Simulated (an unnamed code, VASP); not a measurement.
One calculation of Al3BN2, two programs

INCAR

```
PREC     = Accurate       # precision mode
ENCUT    = 600            # plane-wave cutoff, eV
EDIFF    = 1E-6           # SCF threshold, eV
ISMEAR   = 0              # smearing method
SIGMA    = 0.1            # smearing width, eV
LREAL    = F              # projectors in reciprocal space
LASPH    = T              # aspherical terms in the spheres
NELM     = 200            # most SCF steps
ALGO     = Normal         # electronic algorithm
ISIF     = 2              # what is computed and relaxed
LWAVE    = F              # write WAVECAR
LCHARG   = F              # write CHGCAR
ISPIN    = 2              # spin polarisation
MAGMOM   = 0 0 0 0 0 0 0 0 1 1 1 1 # initial moments
LORBIT   = 11             # projections on sites
GGA      = PE             # functional
NBANDS   = 38             # bands
GGA_COMPAT= F
```

File KPOINTS:

```
regular mesh
0
Gamma
  4 4 4
```

POSCAR

```
Al3BN2
1.0
    2.5996749165     -4.5618594145      0.0000000000
    2.5996749165      4.5618594145      0.0000000000
   -0.7300813245      0.0000000000      5.2504041445
Al B N
6 2 4
Direct
    0.4006006694      0.4006006694      0.7282424245
    0.5993993306      0.5993993306      0.2717575755
    0.6127916384      0.0126337653      0.7510884268
    0.3872083616      0.9873662347      0.2489115732
    0.0126337653      0.6127916384      0.7510884268
    0.9873662347      0.3872083616      0.2489115732
    0.9726074766      0.9726074766      0.6500819263
    0.0273925234      0.0273925234      0.3499180737
    0.6666600021      0.3333399979      0.5000000000
    0.6579181100      0.3420818900      0.0000000000
    0.3420818900      0.6579181100      0.0000000000
    0.3333399979      0.6666600021      0.5000000000
```

Input for the unnamed code:

```yaml
crystal:
  lattice:
    - [2.5996749165, -4.5618594145, 0.0]
    - [2.5996749165, 4.5618594145, 0.0]
    - [-0.7300813245, 0.0, 5.2504041445]
  atoms:
    - { symbol: Al, position: [0.4006006694, 0.4006006694, 0.7282424245] }
    - { symbol: Al, position: [0.5993993306, 0.5993993306, 0.2717575755] }
    - { symbol: Al, position: [0.6127916384, 0.0126337653, 0.7510884268] }
    - { symbol: Al, position: [0.3872083616, 0.9873662347, 0.2489115732] }
    - { symbol: Al, position: [0.0126337653, 0.6127916384, 0.7510884268] }
    - { symbol: Al, position: [0.9873662347, 0.3872083616, 0.2489115732] }
    - { symbol: B, position: [0.9726074766, 0.9726074766, 0.6500819263] }
    - { symbol: B, position: [0.0273925234, 0.0273925234, 0.3499180737] }
    - { symbol: "N", position: [0.6666600021, 0.3333399979, 0.5], spin: 1.0 }
    - { symbol: "N", position: [0.65791811, 0.34208189, 0.0], spin: 1.0 }
    - { symbol: "N", position: [0.34208189, 0.65791811, 0.0], spin: 1.0 }
    - { symbol: "N", position: [0.3333399979, 0.6666600021, 0.5], spin: 1.0 }
basis:
  ecutwfc: 420
kpoints:
  mp_grid: { grid: [4, 4, 4] }
hamiltonian:
  xc: pbe
scf:
  occupations: { method: gaussian, width: 0.1 }
  lower_state_search: "off"
output:
  forces: true
  stress: true
  eigenvalues: true
  populations: true
magnetization:
  spin_polarized: true
```

Change from the starting cell: the structure that the rattled cell fell into.

Alike in both runs: task single point; functional PBE; k mesh 4 × 4 × 4; occupations gaussian, width 0.1 eV; collinear spin.

|  | VASP | unnamed code |
| --- | --- | --- |
| version | VASP 6.6.1 | unnamed code |
| potentials or method | VASP PAW PBE potentials, release 64 (Al, B, N) | scalar-relativistic, plane waves, PAW |
| plane-wave cutoff (eV) | 600 | 420 |
| valence electrons in the cell | 44 | 44 |

|  | VASP | unnamed code | unnamed code less VASP |
| --- | --- | --- | --- |
| gap on the k mesh at the Fermi level (eV) | none | none | - |
| pressure (GPa) | -0.2 | 0.1 | +0.25 |
| traceless stress, the component that is largest in VASP (GPa) | -0.13 | -0.11 | +0.013 |
| rms of the force components (eV/Å) | 0.010 | 0.009 | -0.0010 |
| net moment per atom (μB) | 0.00 | 0.00 | 0.000 |

Atom by atom the forces differ by 0.004 eV/Å (rms over components). A gap of «none» marks a metal or a gap that the smearing closes. The unnamed code's warnings: seeded moment not kept.

Cost of the runs:

|  | unnamed code | VASP |
| --- | --- | --- |
| wall time | 26 s | not given |
| run on | 1 thread | 1 core |
| processor | Intel Xeon at 2.7 GHz | virtual AMD Turin |
| launch command | `dft run input.yaml --threads 1 --pin off --max-ram 2560MiB --backend cpu --events-out ev --progress --plain --runs-dir out` | `mpirun -np 1 vasp_std > vasp.out` |

Each run was timed once on a shared host, so it is rough. A time includes anything else that the run computed. The unnamed code was a development build.
